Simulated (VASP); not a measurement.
Input of a VASP 6.6.1 run:

POSCAR

```
InP
1.0
   -0.0242423656      2.9219174220      2.9219174220
    2.9219174220     -0.0242423656      2.9219174220
    2.9219174220      2.9219174220     -0.0242423656
In P
1 1
Direct
   -0.0007457921     -0.0007457921     -0.0007457921
    0.2507457921      0.2507457921      0.2507457921
```

INCAR.step1

```
SYSTEM = InP
ALGO = Normal
EDIFF = 1E-8
ENCUT = 500
GGA = PS
ISMEAR = 0
LASPH = .True.
LCHARG = .False.
LREAL = .False.
LWAVE = .True.
NELM = 60
PREC = Accurate
SIGMA = 0.01
```

INCAR.step2

```
SYSTEM = InP
ALGO = Exact
EDIFF = 1E-8
ENCUT = 500
GGA = PS
ISMEAR = 0
ISTART = 1
LASPH = .True.
LCHARG = .False.
LOPTICS = .True.
LREAL = .False.
LWAVE = .True.
NBANDS = 285
NELM = 1
PREC = Accurate
SIGMA = 0.01
```

Contents of INCAR.step3:

```
SYSTEM = InP
ALGO = EVGW0
EDIFF = 1E-8
ENCUT = 500
ENCUTGW = 180.0
GGA = PS
ISMEAR = 0
ISTART = 1
LASPH = .True.
LCHARG = .False.
LREAL = .False.
LWAVE = .False.
NBANDS = 285
NBANDSGW = 17
NELMGW = 1
NOMEGA = 48
PREC = Accurate
PRECFOCK = Fast
SIGMA = 0.01
```

The input KPOINTS:

```
k-points
0
Gamma
  6 6 6
  0 0 0
```

Potentials or basis: VASP PAW PBE potentials, release 64 (In_d_GW, P_GW).

The run is started by

```sh
$ cat potpaw_PBE.64/In_d_GW/POTCAR potpaw_PBE.64/P_GW/POTCAR > POTCAR
$ cp INCAR.step1 INCAR
$ mpirun -np 1 vasp_std > vasp.out
$ cp INCAR.step2 INCAR
$ mpirun -np 1 vasp_std > vasp.out
$ cp INCAR.step3 INCAR
$ mpirun -np 1 vasp_std > vasp.out
```

(1) Predict the quasiparticle gap.

(2) What does it give for the least direct quasiparticle gap?

(3) Predict the least direct gap of the starting levels on the mesh.

Answers

(1) 1.15 eV.

(2) 1.15 eV.

(3) 0.54 eV.

Caveat: bands, screening cutoff and mesh are small and nothing is extrapolated, so the quasiparticle values aren't converged; spin-orbit coupling is left out, which moves the levels of the heavy elements.

The VASP run behind this (2 atoms in its input) needed 87 min (wall time) on one MPI rank of AMD EPYC 9R45 (Zen 5). The host was shared with other jobs, which can slow a run.
